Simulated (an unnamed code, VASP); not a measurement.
Ru: VASP beside the unnamed code

Contents of INCAR:

```
SYSTEM = Ru
ALGO = Fast ; EDIFF = 1E-7
ENCUT = 520 ; GGA = PS
ISIF = 2 ; ISMEAR = 0
LASPH = .True. ; LCHARG = .True.
LELF = .True. ; LREAL = .False.
LVHAR = .True. ; LWAVE = .False.
NBANDS = 21 ; NELM = 60
PREC = Accurate ; SIGMA = 0.15
```

The input KPOINTS:

```
k-points
0
Gamma
  24 24 12
  0 0 0
```

POSCAR

```
Ru
1.0
    2.5975673609      0.0000000000      0.0000000000
   -1.2987836804      2.2495593225      0.0000000000
    0.0000000000      0.0000000000      4.4531760000
Ru
2
Direct
    0.3333333333      0.6666666667      0.2500000000
    0.6666666667      0.3333333333      0.7500000000
```

Input for the unnamed code:

```yaml
crystal:
  lattice:
    - [2.5975673609, 0.0, 0.0]
    - [-1.2987836804, 2.2495593225, 0.0]
    - [0.0, 0.0, 4.453176]
  atoms:
    - { symbol: Ru, position: [0.3333333333, 0.6666666667, 0.25] }
    - { symbol: Ru, position: [0.6666666667, 0.3333333333, 0.75] }
basis:
  ecutwfc: 420
kpoints:
  mp_grid: { grid: [24, 24, 12] }
hamiltonian:
  xc: pbesol
scf:
  occupations: { method: gaussian, width: 0.15 }
output:
  forces: true
  stress: true
  eigenvalues: true
```

Change from the starting cell: strain -0.040 along x and y, +0.040 along z, atoms carried along.

Alike in both runs: task single point; functional PBEsol; k mesh 24 × 24 × 12; occupations gaussian, width 0.15 eV; no spin polarisation.

|  | VASP | unnamed code |
| --- | --- | --- |
| version | VASP 6.6.1 | unnamed code |
| potentials or method | VASP PAW PBE potentials, release 64 (Ru_pv) | scalar-relativistic, plane waves, PAW |
| plane-wave cutoff (eV) | 520 | 420 |
| valence electrons in the cell | 28 | 32 |

```tsv
	VASP	unnamed code	unnamed code less VASP
gap on the k mesh at the Fermi level (eV)	none	none	-
pressure (GPa)	10.3	10.4	+0.02
traceless stress, the component that is largest in VASP (GPa)	-29.28	-29.27	+0.013
```

VASP's potentials were made for PBE, not for PBEsol. A gap of «none» marks a metal or a gap that the smearing closes. The functional is the same, so the differences come from potentials, cutoffs and numerics. VASP's potentials hold 28 valence electrons a cell and the unnamed code's 32, so a difference there can come from the potentials and not from the codes.

Cost of the runs:

- unnamed code: 7.2 s of wall time on 1 thread of an Intel Xeon Platinum 8488C (Sapphire Rapids), started by `dft run input.yaml --threads 1 --pin off --max-ram 2560MiB --backend cpu --events-out ev --progress --plain --runs-dir out`.

Each time is that of a single run on a host shared with other jobs, which can slow it. A time includes anything else that the run computed. The unnamed code was a development build.
